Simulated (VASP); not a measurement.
# Mg3Sn3N: relaxation of cell and atoms with PBE

The system is Mg3Sn3N.

```
Mg Sn N
1.0
     5.18000    0.00000    0.00000
     0.00000    5.18000    0.00000
     0.00000    0.00000    5.18000
Mg Sn N
3 3 1
Direct
  0.50000 0.00000 0.00000
  0.00000 0.50000 0.00000
  0.00000 0.00000 0.50000
  0.00000 0.50000 0.50000
  0.50000 0.00000 0.50000
  0.50000 0.50000 0.00000
  0.00000 0.00000 0.00000
```

This cell differs from its parent crystal: atoms taken out.

```
Program                : VASP 6.6.1
Task                   : relaxation of cell and atoms
Functional             : PBE
Potentials or basis    : VASP PAW PBE potentials, release 64 (Mg, Sn_d, N)
Cutoff                 : 600 eV
k mesh                 : 3 × 3 × 3
Occupations            : gaussian, width 0.2 eV
Spin                   : no spin polarisation
Dipole correction      : no
Further INCAR settings : ALGO = Normal; EDIFF = 1e-07; IBRION = 2; EDIFFG = -0.08; NSW = 36; ISIF = 3
```

The relaxed volume is 24.22 Å³/atom, the relaxed cell is a = 5.535 Å, b = 5.535 Å, c = 5.535 Å, α = 90.00°, β = 90.00°, γ = 90.00° and the space group after relaxing (to 0.1 Å) is Pm-3m (No. 221). The energy gained by relaxing is 149.4 meV/atom and the ionic steps are 3. The pressure after relaxing is 0.1 GPa. The band gap on the k mesh is zero (an odd number of electrons rules out a gap without spin polarisation).

The path:
```tsv
step	energy change (eV)	largest force (eV/Å)	pressure (GPa)	volume (Å³)
1	0.0000	0.0000	12.93	138.99
2	-1.0342	0.0000	-0.92	173.78
3	-1.0455	0.0000	0.08	169.56
```

Final structure:
```
CELL_PARAMETERS angstrom
5.53484 0.00000 0.00000
0.00000 5.53484 0.00000
0.00000 0.00000 5.53484
ATOMIC_POSITIONS crystal
Mg 0.50000 0.00000 0.00000
Mg 0.00000 0.50000 0.00000
Mg 0.00000 0.00000 0.50000
Sn 0.00000 0.50000 0.50000
Sn 0.50000 0.00000 0.50000
Sn 0.50000 0.50000 0.00000
N 0.00000 0.00000 0.00000
```

Levels at points of the mesh, in eV from the Fermi level:
```tsv
k point	band 25	band 26	band 27	band 28	band 29	band 30
(0.00, 0.00, 0.00)	-0.36	-0.30	-0.30	-0.30	2.01	2.35
```

Wall time 97 s on 1 thread of Intel Xeon 8481C, on a shared host, peak memory 0.27 GiB.

Caveat: the k points lie up to 0.38 Å⁻¹ apart in the final cell, too coarse for converged energies and pressures of a metal; the cell differs from its parent crystal (atoms taken out); the volume moved by over 15 % at a fixed basis, so the end points are rough; spin-orbit coupling is left out, which moves the levels of the heavy elements.
